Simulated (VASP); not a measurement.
The system is Mn2V.

```
CELL_PARAMETERS angstrom
0.00000 3.31749 3.31749
3.31749 0.00000 3.31749
3.31749 3.31749 0.00000
ATOMIC_POSITIONS crystal
V 0.00000 0.00000 0.00000
V 0.25000 0.25000 0.25000
Mn 0.62500 0.62500 0.62500
Mn 0.12500 0.62500 0.62500
Mn 0.62500 0.62500 0.12500
Mn 0.62500 0.12500 0.62500
```

Base run:

| Property | Result |
| --- | --- |
| Program | VASP 6.6.1 |
| Functional | PBE |
| Potentials or basis | VASP PAW PBE potentials, release 64 (V_sv, Mn_pv) |
| Cutoff | 500 eV |
| k mesh | 5 × 5 × 5 |
| Occupations | fermi-dirac, width 0.1 eV |
| Spin | no spin polarisation |

Its results: band gap on the k mesh zero (bands 39 and 40 overlap by 0.29 eV); pressure -6.6 GPa.

**Question.** The run is repeated on the same cell with these changes: functional from PBE to RPBE. What comes out?

**Answer.** Band gap on the k mesh zero (bands 39 and 40 overlap by 0.30 eV); pressure -1.8 GPa.

RPBE binds less tightly than PBE, so the same cell stands under more pressure.

Caveats: the run has no spin polarisation; the cell stands under tension (at least some runs); the PAW data sets were made with another functional, which shifts forces and pressure a little (at least some runs).

Wall time of the runs with 6 atoms in the input: PBE single point, 48 s; RPBE single point, 73 s. They ran on one MPI rank of Intel Xeon 8481C. Launch command: `mpirun -np 1 vasp_std > vasp.out`. This isn't a like-for-like benchmark. The hosts were shared with other jobs, which can slow a run.
